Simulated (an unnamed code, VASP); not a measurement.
**Mo6CO in VASP and in the unnamed code**

Contents of INCAR:

```
ALGO     = Normal         # electronic algorithm
DIPOL    = 0.5 0.5 0.336
EDIFF    = 1E-6           # SCF threshold, eV
ENCUT    = 520            # plane-wave cutoff, eV
GGA      = PE             # functional
IDIPOL   = 3            
ISIF     = 2              # what is computed and relaxed
ISMEAR   = 0              # smearing method
LASPH    = T              # aspherical terms in the spheres
LCHARG   = F              # write CHGCAR
LDIPOL   = T            
LREAL    = F              # projectors in reciprocal space
LWAVE    = F              # write WAVECAR
NBANDS   = 57             # bands
NELM     = 100            # most SCF steps
PREC     = Accurate       # precision mode
SIGMA    = 0.1            # smearing width, eV
```

The input KPOINTS:

```
k-points
0
Gamma
  6 6 1
```

File POSCAR:

```
Mo6CO
1.0
    4.4695355114      0.0000000000      0.0000000000
   -2.2347677557      3.8707312960      0.0000000000
    0.0000000000      0.0000000000     22.2594351375
Mo C O
6 1 1
Direct
    0.6666666667      0.3333333333      0.1796990793
    0.3333333333      0.6666666667      0.2206857490
    0.0000000000      0.0000000000      0.2616724188
    0.6666666667      0.3333333333      0.2990140341
    0.3333333333      0.6666666667      0.3355214634
    0.0000000000      0.0000000000      0.3710532224
    0.1666666667      0.3333333333      0.4910023579
    0.2726213046      0.5452426092      0.5278516248
```

Input for the unnamed code:

```yaml
crystal:
  lattice:
    - [4.4695355114, 0.0, 0.0]
    - [-2.2347677557, 3.870731296, 0.0]
    - [0.0, 0.0, 22.2594351375]
  atoms:
    - { symbol: Mo, position: [0.6666666667, 0.3333333333, 0.1796990793] }
    - { symbol: Mo, position: [0.3333333333, 0.6666666667, 0.220685749] }
    - { symbol: Mo, position: [0.0, 0.0, 0.2616724188] }
    - { symbol: Mo, position: [0.6666666667, 0.3333333333, 0.2990140341] }
    - { symbol: Mo, position: [0.3333333333, 0.6666666667, 0.3355214634] }
    - { symbol: Mo, position: [0.0, 0.0, 0.3710532224] }
    - { symbol: C, position: [0.1666666667, 0.3333333333, 0.4910023579] }
    - { symbol: O, position: [0.2726213046, 0.5452426092, 0.5278516248] }
basis:
  ecutwfc: 420
kpoints:
  mp_grid: { grid: [6, 6, 1] }
hamiltonian:
  xc: pbe
scf:
  occupations: { method: gaussian, width: 0.1 }
output:
  forces: true
  eigenvalues: true
efield:
  axis: 3
  dipole_correction: true
  ramp_width: 0.04
```

Alike in both runs: task single point; functional PBE; k mesh 6 × 6 × 1; occupations gaussian, width 0.1 eV; no spin polarisation.

```csv
,VASP,unnamed code
version,VASP 6.6.1,unnamed code
potentials or method,"VASP PAW PBE potentials, release 64 (Mo_sv, C, O)","scalar-relativistic, plane waves, PAW"
plane-wave cutoff (eV),520,420
valence electrons in the cell,94,94
```

|  | VASP | unnamed code | unnamed code less VASP |
| --- | --- | --- | --- |
| gap on the k mesh at the Fermi level (eV) | none | none | - |
| rms of the force components (eV/Å) | 0.571 | 0.697 | +0.1260 |

Atom by atom the forces differ by 0.229 eV/Å (rms over components). A gap of «none» marks a metal or a gap that the smearing closes. With one functional, cell and mesh, what is left measures potentials, basis and numerics.

Noted on VASP's run: the standard files for N, O and F lose accuracy on very short bonds.

Run times:

- unnamed code: 4.2 s of wall time on 2 threads of an AMD EPYC 9R45 (Zen 5), started by `dft run input.yaml --threads 2 --pin off --max-ram 6144MiB --backend cpu --events-out ev --progress --plain --runs-dir out`.

Each time is that of a single run on a shared host, so it is rough. A time includes anything else that the run computed. The unnamed code was a development build. These times show the scale of the cost.
